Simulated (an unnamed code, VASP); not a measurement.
## AlP: VASP beside the unnamed code

The input INCAR:

```
SYSTEM = AlP
PREC = Accurate
ENCUT = 450
EDIFF = 1E-7
ISMEAR = -1
SIGMA = 0.02
LREAL = .FALSE.
LASPH = .TRUE.
NELM = 120
ALGO = Normal
ISIF = 2
LWAVE = .FALSE.
LCHARG = .FALSE.
GGA = PE
IBRION = 2
NSW = 80
EDIFFG = -0.02
GGA_COMPAT = .FALSE.
NELMIN = 4
```

Contents of KPOINTS:

```
Automatic mesh
0
G
  14 14 14
  0 0 0
```

POSCAR

```
AlP
1.0
    0.0000000000      2.7100000000      2.7642000000
    2.7100000000      0.0000000000      2.7642000000
    2.7100000000      2.7100000000      0.0000000000
Al P
1 1
Direct
    0.0000000000      0.0000000000      0.0000000000
    0.2500000000      0.2500000000      0.2500000000
```

Input for the unnamed code:

```yaml
crystal:
  lattice:
    - [0.0, 2.71, 2.7642]
    - [2.71, 0.0, 2.7642]
    - [2.71, 2.71, 0.0]
  atoms:
    - { symbol: Al, position: [0.0, 0.0, 0.0] }
    - { symbol: P, position: [0.25, 0.25, 0.25] }
kpoints:
  mp_grid: { grid: [14, 14, 14] }
scf:
  occupations: { method: fermi_dirac, width: 0.02 }
hamiltonian:
  xc: pbe
  pseudopotentials: { kind: paw, frozen_core: stored }
output:
  forces: true
  stress: true
  populations: true
  efg: { quadrupole_moments_barn: { Al: 0.1466 } }
  write_density: true
  write_potential: true
  elf: true
  volumetric_format: npy
relax:
  f_tol: 0.02
  max_steps: 60
```

Change from the starting cell: z stretched by +2 %, ions relaxed.

Alike in both runs: task relaxation of the atoms; functional PBE; k mesh 14 × 14 × 14; occupations fermi-dirac, width 0.02 eV; no spin polarisation.

```csv
,VASP,unnamed code
version,VASP 6.6.1,unnamed code
potentials or method,"VASP PAW PBE potentials, release 64 (Al, P)","plane-wave PAW, scalar-relativistic"
plane-wave cutoff (eV),450,420
valence electrons in the cell,8,8
```

|  | VASP | unnamed code | unnamed code less VASP |
| --- | --- | --- | --- |
| gap on the k mesh at the Fermi level, each at its own relaxed structure (eV) | 1.51 | 1.51 | +0.002 |

The unnamed code's warnings: stress scf threshold loose.

Noted on VASP's run: the relaxation stopped at its first step, so nothing moved.

Run times:

- unnamed code: 41 s of wall time on 1 thread of an Intel Xeon at 2.5 GHz (Skylake/Cascade Lake), started by `dft run input.yaml --threads 1 --pin off --max-ram 3072MiB --backend cpu --events-out ev --progress --plain --runs-dir out`.

Each run was timed once on a host shared with other jobs, which can slow it. The unnamed code's time covers its whole relaxation. The unnamed code was a development build.
